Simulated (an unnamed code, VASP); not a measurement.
## Zr3SiO8 in VASP and in the unnamed code

Contents of INCAR:

```
ALGO = Normal
EDIFF = 1E-6
ENCUT = 600
GGA = PS
GGA_COMPAT = False
ISIF = 2
ISMEAR = 0
LASPH = True
LCHARG = False
LREAL = False
LWAVE = False
NBANDS = 56
NELM = 120
PREC = Accurate
SIGMA = 0.1
```

File KPOINTS:

```
k-points
0
Gamma
  4 4 4
```

File POSCAR:

```
Zr3SiO8
1.0
    3.5793674460      3.5793674460      0.0000000000
   -3.5793674460      3.5793674460      0.0000000000
    0.0000000000      0.0000000000      5.2028923773
Si Zr O
1 3 8
Direct
    0.0000000000      0.5000000000      0.5000000000
    0.5000000000      0.0000000000      0.5000000000
    0.0000000000      0.0000000000      0.0000000000
    0.5000000000      0.5000000000      0.0000000000
    0.2500000000      0.2500000000      0.6972078800
    0.7500000000      0.7500000000      0.6972078800
    0.2500000000      0.7500000000      0.8027921200
    0.7500000000      0.2500000000      0.8027921200
    0.2500000000      0.7500000000      0.3027921200
    0.7500000000      0.2500000000      0.3027921200
    0.2500000000      0.2500000000      0.1972078800
    0.7500000000      0.7500000000      0.1972078800
```

Input for the unnamed code:

```yaml
crystal:
  lattice:
    - [3.579367446, 3.579367446, 0.0]
    - [-3.579367446, 3.579367446, 0.0]
    - [0.0, 0.0, 5.2028923773]
  atoms:
    - { symbol: Si, position: [0.0, 0.5, 0.5] }
    - { symbol: Zr, position: [0.5, 0.0, 0.5] }
    - { symbol: Zr, position: [0.0, 0.0, 0.0] }
    - { symbol: Zr, position: [0.5, 0.5, 0.0] }
    - { symbol: O, position: [0.25, 0.25, 0.69720788] }
    - { symbol: O, position: [0.75, 0.75, 0.69720788] }
    - { symbol: O, position: [0.25, 0.75, 0.80279212] }
    - { symbol: O, position: [0.75, 0.25, 0.80279212] }
    - { symbol: O, position: [0.25, 0.75, 0.30279212] }
    - { symbol: O, position: [0.75, 0.25, 0.30279212] }
    - { symbol: O, position: [0.25, 0.25, 0.19720788] }
    - { symbol: O, position: [0.75, 0.75, 0.19720788] }
basis:
  ecutwfc: 420
kpoints:
  mp_grid: { grid: [4, 4, 4] }
hamiltonian:
  xc: pbesol
  pseudopotentials: { kind: paw, paw: { folder: soft_1 } }
scf:
  occupations: { method: gaussian, width: 0.1 }
output:
  forces: true
  stress: true
  eigenvalues: true
```

Alike in both runs: task single point; functional PBEsol; k mesh 4 × 4 × 4; occupations gaussian, width 0.1 eV; no spin polarisation.

|  | VASP | unnamed code |
| --- | --- | --- |
| version | VASP 6.6.1 | unnamed code |
| potentials or method | VASP PAW PBE potentials, release 64 (Si, Zr_sv, O) | scalar-relativistic, plane waves, PAW |
| plane-wave cutoff (eV) | 600 | 420 |
| valence electrons in the cell | 88 | 88 |

```csv
,VASP,unnamed code,unnamed code less VASP
gap on the k mesh at the Fermi level (eV),1.79,1.80,+0.007
least direct gap on the mesh (eV),1.88,1.88,+0.005
pressure (GPa),-10.7,-11.0,-0.26
"traceless stress, the component that is largest in VASP (GPa)",2.90,3.02,+0.119
rms of the force components (eV/Å),1.058,1.055,-0.0037
```

VASP's potentials were made for PBE, not for PBEsol, and the unnamed code warns of the same on its side. Atom by atom the forces differ by 0.016 eV/Å (rms over components).

Run times:

- unnamed code: 1.3 s of wall time on 8 threads of an Intel Xeon 6975P-C (Granite Rapids), started by `dft run input.yaml --threads 8 --pin off --max-ram 20480MiB --backend cpu --events-out ev --progress --plain --runs-dir out`.

Each run was timed once on a host shared with other jobs, which can slow it. A run may also have computed things that aren't shown. The unnamed code was a development build.
